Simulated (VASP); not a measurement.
# SrO (Fm-3m) in VASP: a series of runs

Runs on SrO. Level: LDA. Tasks: single point.

Program: VASP 6.6.1. These are calculated values, not measurements. Logs are shortened: lines on timing, memory, paths and dates and some standing lists are left out, and cuts for length are marked.

### 1 The cell of the first run

The structure is cubic, space group Fm-3m (No. 225). The conventional cell has a = 5.065 Å, b = 5.065 Å, c = 5.065 Å, α = 90.00°, β = 90.00°, γ = 90.00°. Within 3.3 Å of Sr (site symmetry m-3m) lie 6 O at 2.53 Å. O (site symmetry m-3m) has 6 Sr at 2.53 Å within 3.3 Å.

### 2 Single point, LDA

The input, INCAR:

```
ALGO = Normal
EDIFF = 1E-6
ENCUT = 600
GGA_COMPAT = F
ISIF = 2
ISMEAR = 0
LASPH = T
LCHARG = T
LELF = T
LREAL = F
LVHAR = T
LWAVE = F
NBANDS = 24
NELM = 120
PREC = Accurate
SIGMA = 0.02
```

The input, KPOINTS:

```
k-points
0
Gamma
  6 6 6
```

The input, POSCAR:

```
SrO
1.0
    3.5812699234      0.0000000000      0.0000000000
    0.0000000000      3.5812699234      0.0000000000
    0.0000000000      0.0000000000      5.0646804788
Sr O
2 2
Direct
    0.0000000000      0.0000000000      0.0000000000
    0.5000000000      0.5000000000      0.5000000000
    0.5000000000      0.5000000000      0.0000000000
    0.0000000000      1.0000000000      0.5000000000
```

Potentials or basis: VASP PAW LDA potentials, release 64 (Sr_sv, O).

The run is started by

```console
cat potpaw_LDA.64/Sr_sv/POTCAR potpaw_LDA.64/O/POTCAR > POTCAR
mpirun -np 1 vasp_std > vasp.out
```

OUTCAR:

```text
EDIFF = 1E-6
   ENCUT = 600
   ISIF = 2
   ISMEAR = 0
   LASPH = T
   LREAL = F
   NELM = 120
   PREC = Accurate

 ion  position               nearest neighbor table
   1  0.000  0.000  0.000-   4 2.53   4 2.53   3 2.53   3 2.53   3 2.53   3 2.53   2 3.58   2 3.58
                             2 3.58   2 3.58   2 3.58   2 3.58   2 3.58   2 3.58
   2  0.500  0.500  0.500-   3 2.53   3 2.53   4 2.53   4 2.53   4 2.53   4 2.53   1 3.58   1 3.58
                             1 3.58   1 3.58   1 3.58   1 3.58   1 3.58   1 3.58
   3  0.500  0.500  0.000-   2 2.53   2 2.53   1 2.53   1 2.53   1 2.53   1 2.53
   4  0.000  0.000  0.500-   1 2.53   1 2.53   2 2.53   2 2.53   2 2.53   2 2.53

  LATTYP: Found a simple tetragonal cell.
 ALAT       =     3.5812699234
 C/A-ratio  =     1.4142135575

  Lattice vectors:

 A1 = (   3.5812699234,   0.0000000000,   0.0000000000)
 A2 = (   0.0000000000,   3.5812699234,   0.0000000000)
 A3 = (   0.0000000000,   0.0000000000,   5.0646804788)

Analysis of symmetry for initial positions (statically):
=====================================================================
 Subroutine PRICEL returns following result:

  LATTYP: Found a face centered cubic cell.
 ALAT       =     5.0646804875

  Lattice vectors:

 A1 = (  -1.7906349617,  -1.7906349617,  -2.5323402394)
 A2 = (   1.7906349617,  -1.7906349617,  -2.5323402394)
 A3 = (   0.0000000000,  -3.5812699234,  -0.0000000000)

   2 primitive cells build up your supercell.

 Routine SETGRP: Setting up the symmetry group for a
 simple tetragonal supercell.

 Subroutine GETGRP returns: Found 16 space group operations
 (whereof 16 operations were pure point group operations)
 out of a pool of 16 trial point group operations.

The static configuration has the point symmetry D_4h.

Analysis of symmetry for dynamics (positions and initial velocities):
=====================================================================
 Subroutine PRICEL returns following result:

  LATTYP: Found a face centered cubic cell.
 ALAT       =     5.0646804875

  Lattice vectors:

 A1 = (  -1.7906349617,  -1.7906349617,  -2.5323402394)
 A2 = (   1.7906349617,  -1.7906349617,  -2.5323402394)
 A3 = (   0.0000000000,  -3.5812699234,  -0.0000000000)

   2 primitive cells build up your supercell.

 Routine SETGRP: Setting up the symmetry group for a
 simple tetragonal supercell.

 Subroutine GETGRP returns: Found 16 space group operations
 (whereof 16 operations were pure point group operations)
 out of a pool of 16 trial point group operations.

The dynamic configuration has the point symmetry D_4h.

 Subroutine INISYM returns: Found 16 space group operations
 (whereof 16 operations are pure point group operations),
 and found     2 'primitive' translations

----------------------------------------------------------------------------------------

                                     Primitive cell

  volume of cell :      32.4785

  direct lattice vectors                    reciprocal lattice vectors
    -1.790634962 -1.790634962 -2.532340239    -0.279230558  0.000000000 -0.197445822
     1.790634962 -1.790634962 -2.532340239     0.279230558  0.000000000 -0.197445822
     0.000000000 -3.581269923 -0.000000000     0.000000000 -0.279230558  0.197445822

  length of vectors
     3.581269917  3.581269917  3.581269923     0.341986195  0.341986195  0.341986195

  position of ions in fractional coordinates (direct lattice)
     0.000000000  0.000000000  0.000000000
     0.500000000  0.500000000  0.500000000

  ion indices of the primitive-cell ions
   primitive index   ion index
                 1           1
                 2           4

----------------------------------------------------------------------------------------

 KPOINTS: k-points

Automatic generation of k-mesh.
 Grid dimensions read from file:
 generate k-points for:    6    6    6

 Generating k-lattice:

  Cartesian coordinates                     Fractional coordinates (reciprocal lattice)
     0.046538426  0.000000000  0.000000000     0.166666667  0.000000000  0.000000000
     0.000000000  0.046538426  0.000000000     0.000000000  0.166666667  0.000000000
     0.000000000  0.000000000  0.032907637     0.000000000  0.000000000  0.166666667

  Length of vectors
     0.046538426  0.046538426  0.032907637

  Shift w.r.t. Gamma in fractional coordinates (k-lattice)
     0.000000000  0.000000000  0.000000000

 Subroutine IBZKPT returns following result:
 ===========================================

 Found     40 irreducible k-points:

 Following reciprocal coordinates:
            Coordinates               Weight
  0.000000  0.000000  0.000000      1.000000
  0.166667  0.000000  0.000000      4.000000
  0.333333  0.000000  0.000000      4.000000
  0.500000  0.000000  0.000000      2.000000
  0.166667  0.166667  0.000000      4.000000
  0.333333  0.166667  0.000000      8.000000
[... 16 lines left out ...]
  0.333333  0.000000  0.333333      8.000000
  0.500000  0.000000  0.333333      4.000000
 [... further k-points ...]
   k-points           NKPTS =     40   k-points in BZ     NKDIM =     40   number of bands    NBANDS=     24
   number of dos      NEDOS =    301   number of ions     NIONS =      4
   total plane-waves  NPLWV =  36000
   dimension x,y,z NGX =    30 NGY =   30 NGZ =   40
   dimension x,y,z NGXF=    60 NGYF=   60 NGZF=   80
   ions per type =               2   2
   NGX,Y,Z   is equivalent  to a cutoff of  13.93, 13.93, 13.13 a.u.
   NGXF,Y,Z  is equivalent  to a cutoff of  27.85, 27.85, 26.26 a.u.
 SYSTEM =  unknown system
   PREC   = accura    normal or accurate (medium, high low for compatibility)
   ISTART =      0    job   : 0-new  1-cont  2-samecut
   ICHARG =      2    charge: 1-file 2-atom 10-const
   ISPIN  =      1    spin polarized calculation?
   LNONCOLLINEAR =      F non collinear calculations
   LSORBIT =      F    spin-orbit coupling
   LASPH  =      T    aspherical Exc in radial PAW
   ENCUT  =  600.0 eV  44.10 Ry    6.64 a.u.   7.15  7.15 10.12*2*pi/ulx,y,z
   NELM   =    120;   NELMIN=  2; NELMDL= -5     # of ELM steps
   EDIFF  = 0.1E-05   stopping-criterion for ELM
   LREAL  =      F    real-space projection
   EDIFFG = 0.1E-04   stopping-criterion for IOM
   NSW    =      0    number of steps for IOM
   IBRION =     -1    ionic relax: 0-MD 1-quasi-New 2-CG
   NFREE  =      0    steps in history (QN), initial steepest desc. (CG)
   ISIF   =      2    stress and relaxation
   ISYM   =      2    0-nonsym 1-usesym 2-fastsym
   POTIM  = 0.5000    time-step for ionic-motion
   TEBEG  =    0.0;   TEEND  =   0.0 temperature during run
   PSTRESS=    0.0 pullay stress
   NELECT =      32.0000    total number of electrons
   NUPDOWN=      -1.0000    fix difference up-down
   EMIN   =  10.00;   EMAX   =-10.00  energy-range for DOS
   EFERMI =   0.00;   METHOD = LEGACY
   ISMEAR =     0;   SIGMA  =   0.02  broadening in eV -4-tet -1-fermi 0-gaus
   EFERMI_NEDOS =   21; number of points for ismear=-14 and -15
   IALGO  =     38    algorithm
   IMIX   =      4    mixing-type and parameters
     AMIX     =   0.40;   BMIX     =  1.00
     AMIX_MAG =   1.60;   BMIX_MAG =  1.00
  volume/ion in A,a.u.               =      16.24       109.59
  Fermi-wavevector in a.u.,A,eV,Ry     =   1.292953  2.443327 22.745236  1.671728
  Thomas-Fermi vector in A             =   2.424629
   LORBIT       =      0    0 simple, 1 ext, 2 COOP (PROOUT), +10 PAW based schemes
   GGA     = CA    functional components
   LHFCALC =     F    Hartree Fock is set to
   AEXX    =    0.0000 exact exchange contribution
   IVDW    =     0    specifies the selected vdW correction
   LEPSILON=     F    determine dielectric tensor
   LRPA    =     F    only Hartree local field effects (RPA)
 non-spin polarized calculation
 Gauss-broadening in eV      SIGMA  =   0.02
  energy-cutoff  :      600.00
  volume of cell :       64.96
 maximum number of plane-waves:      2212
 NGX is ok and might be reduce to    30

 number of electron      32.0000006 magnetization

 Free energy of the ion-electron system (eV)
  ---------------------------------------------------
  ext. energy  EPLUGINS =         0.00000000
  ---------------------------------------------------
  free energy    TOTEN  =       -26.77758724 eV

  energy without entropy =      -26.77758724  energy(sigma->0) =      -26.77758724

 E-fermi :   1.7576     XC(G=0): -10.7423

 val. band max:        1.5697503158   @ k =   0.0000   0.0000   0.0000
 cond. band min:       4.6306145646   @ k =   0.5000   0.5000   0.0000
 fundamental gap:      3.0608642489
 Fermi energy:         1.7576246445

 k-point     1 :       0.0000    0.0000    0.0000
  band No.  band energies     occupation
      1     -30.3669      2.00000
      2     -30.1384      2.00000
      3     -13.2483      2.00000
      4     -13.2427      2.00000
      5     -13.2003      2.00000
      6     -12.4828      2.00000
[... 16 lines left out ...]
     23      10.0986      0.00000
     24      10.0986      0.00000

 k-point     2 :       0.1667    0.0000    0.0000
  band No.  band energies     occupation
      1     -30.3369      2.00000
      2     -30.1383      2.00000
      3     -13.7806      2.00000
      4     -13.7034      2.00000
      5     -13.1117      2.00000
      6     -12.4248      2.00000
[... 16 lines left out ...]
     23      10.4760      0.00000
     24      10.4773      0.00000

 k-point     3 :       0.3333    0.0000    0.0000
  band No.  band energies     occupation
      1     -30.2651      2.00000
      2     -30.1495      2.00000
      3     -14.3614      2.00000
      4     -14.3004      2.00000
      5     -12.8750      2.00000
      6     -12.2872      2.00000
[... 16 lines left out ...]
     23      10.8847      0.00000
     24      11.3623      0.00000

 k-point     4 :       0.5000    0.0000    0.0000
  band No.  band energies     occupation
      1     -30.1920      2.00000
      2     -30.1920      2.00000
      3     -14.5598      2.00000
      4     -14.5598      2.00000
      5     -12.5682      2.00000
      6     -12.5682      2.00000
[... 16 lines left out ...]
     23      10.5483      0.00000
     24      10.5483      0.00000

 k-point     5 :       0.1667    0.1667    0.0000
  band No.  band energies     occupation
      1     -30.3093      2.00000
      2     -30.1366      2.00000
      3     -13.8933      2.00000
      4     -13.8759      2.00000
      5     -13.0311      2.00000
      6     -12.6730      2.00000
[... 16 lines left out ...]
     23      10.3651      0.00000
     24      10.4975      0.00000

 k-point     6 :       0.3333    0.1667    0.0000
  band No.  band energies     occupation
      1     -30.2438      2.00000
      2     -30.1433      2.00000
      3     -14.2197      2.00000
      4     -14.2143      2.00000
      5     -12.8179      2.00000
      6     -12.6124      2.00000
[... 16 lines left out ...]
     23      10.6877      0.00000
     24      11.3391      0.00000
[... 379 lines left out ...]
 k-point    21 :       0.0000    0.0000    0.3333
  band No.  band energies     occupation
      1     -30.3093      2.00000
      2     -30.1951      2.00000
      3     -14.0504      2.00000
      4     -13.8759      2.00000
      5     -12.3746      2.00000
      6     -12.3746      2.00000
[... 16 lines left out ...]
     23      10.4975      0.00000
     24      11.5181      0.00000

 k-point    22 :       0.1667    0.0000    0.3333
  band No.  band energies     occupation
      1     -30.2865      2.00000
      2     -30.1871      2.00000
      3     -14.3002      2.00000
      4     -14.1773      2.00000
      5     -12.4370      2.00000
      6     -12.3291      2.00000
[... 16 lines left out ...]
     23      11.0150      0.00000
     24      11.1512      0.00000

 k-point    23 :       0.3333    0.0000    0.3333
  band No.  band energies     occupation
      1     -30.2346      2.00000
      2     -30.1767      2.00000
      3     -14.7169      2.00000
      4     -14.6592      2.00000
      5     -12.3629      2.00000
      6     -12.2248      2.00000
[... 16 lines left out ...]
     23      11.0442      0.00000
     24      11.2862      0.00000

 k-point    24 :       0.5000    0.0000    0.3333
  band No.  band energies     occupation
      1     -30.1900      2.00000
      2     -30.1900      2.00000
      3     -14.8820      2.00000
      4     -14.8820      2.00000
      5     -12.2173      2.00000
      6     -12.2173      2.00000
[... 16 lines left out ...]
     23      11.0468      0.00000
     24      11.0468      0.00000

 [... further k-points ...]

------------------------ aborting loop because EDIFF is reached ----------------------------------------

  FORCE on cell =-STRESS in cart. coord.  units (eV):
  Direction    XX          YY          ZZ          XY          YZ          ZX
  --------------------------------------------------------------------------------------
  -------------------------------------------------------------------------------------
  Total        0.2806150      0.2806150      0.2808412      0.0000000      0.0000000      0.0000000
  in kB        6.9214220      6.9214220      6.9270004      0.0000000      0.0000000      0.0000000
  external PRESSURE =       6.9232815 kB  Pullay stress =       0.0000000 kB

 VOLUME and BASIS-vectors are now :
 -----------------------------------------------------------------------------
  energy-cutoff  :      600.00
  volume of cell :       64.96
      direct lattice vectors                 reciprocal lattice vectors
     3.581269923  0.000000000  0.000000000     0.279230558  0.000000000  0.000000000
     0.000000000  3.581269923  0.000000000     0.000000000  0.279230558  0.000000000
     0.000000000  0.000000000  5.064680479     0.000000000  0.000000000  0.197445822

 POSITION                                       TOTAL-FORCE (eV/Angst)
 -----------------------------------------------------------------------------------
      0.00000      0.00000      0.00000         0.000000      0.000000      0.000000
      1.79063      1.79063      2.53234        -0.000000     -0.000000     -0.000000
      1.79063      1.79063      0.00000         0.000000      0.000000      0.000000
      0.00000      0.00000      2.53234         0.000000      0.000000      0.000000
 -----------------------------------------------------------------------------------
    total drift:                                0.000000      0.000000     -0.000000

  FREE ENERGIE OF THE ION-ELECTRON SYSTEM (eV)
  ---------------------------------------------------
  free  energy   TOTEN  =       -26.7775872353 eV

  energy  without entropy=      -26.7775872353  energy(sigma->0) =      -26.77758724
```

Wall time 74 s (1 thread of Intel Xeon (Emerald Rapids), shared host); peak memory 0.2 GiB.

What came out:

* Free energy: -26.7776 eV
* Pressure: 0.7 GPa
* Band gap on the k mesh: 3.06 eV

### 3 Single point, LDA

The input, INCAR:

```
  ALGO = Normal
  EDIFF = 1E-6
  ENCUT = 600
  GGA_COMPAT = False
  ISIF = 2
  ISMEAR = 0
  LASPH = True
  LCHARG = True
  LELF = True
  LREAL = False
  LVHAR = True
  LWAVE = False
  NBANDS = 24
  NELM = 120
  PREC = Accurate
  SIGMA = 0.1
```

The input, KPOINTS:

```
k-points
0
Gamma
  6 6 4
```

POSCAR is that of step 2.

Potentials or basis: VASP PAW LDA potentials, release 64 (Sr_sv, O).

The run is started by

```console
cat potpaw_LDA.64/Sr_sv/POTCAR potpaw_LDA.64/O/POTCAR > POTCAR
mpirun -np 1 vasp_std > vasp.out
```

Wall time 37 s (1 thread of Intel Xeon (Emerald Rapids), shared host); peak memory 0.19 GiB.

The run converged. Its results:

```
Free energy            : -26.7770 eV
Pressure               : 0.7 GPa
Band gap on the k mesh : 3.06 eV
```

Levels at points of the mesh, in eV from the valence-band top:
| k point | band 12 | band 13 | band 14 | band 15 | band 16 | band 17 | band 18 | band 19 | band 20 | band 21 |
| --- | --- | --- | --- | --- | --- | --- | --- | --- | --- | --- |
| (0.00, 0.00, 0.00) | -0.05 | -0.05 | 0.00 | 0.00 | 0.00 | 3.06 | 4.13 | 6.20 | 6.20 | 6.20 |
| (0.50, 0.00, 0.00) | -1.81 | -1.13 | -1.13 | -0.42 | -0.42 | 6.18 | 6.18 | 7.07 | 7.07 | 8.39 |
| (0.50, 0.50, 0.00) | -0.34 | -0.05 | -0.05 | -0.05 | -0.05 | 3.06 | 3.06 | 8.11 | 8.11 | 10.49 |
| (0.00, 0.00, 0.50) | -1.43 | -0.14 | -0.14 | -0.14 | -0.14 | 4.24 | 4.24 | 6.16 | 6.16 | 8.65 |
| (0.50, 0.00, 0.50) | -2.33 | -1.25 | -1.25 | -1.25 | -1.25 | 6.64 | 6.64 | 8.63 | 8.63 | 9.06 |
| (0.50, 0.50, 0.50) | -1.22 | -0.39 | -0.39 | -0.39 | -0.39 | 6.01 | 6.01 | 6.01 | 6.01 | 8.96 |

A k mesh can miss the band edges.

(Continued in part 2 of 2.)
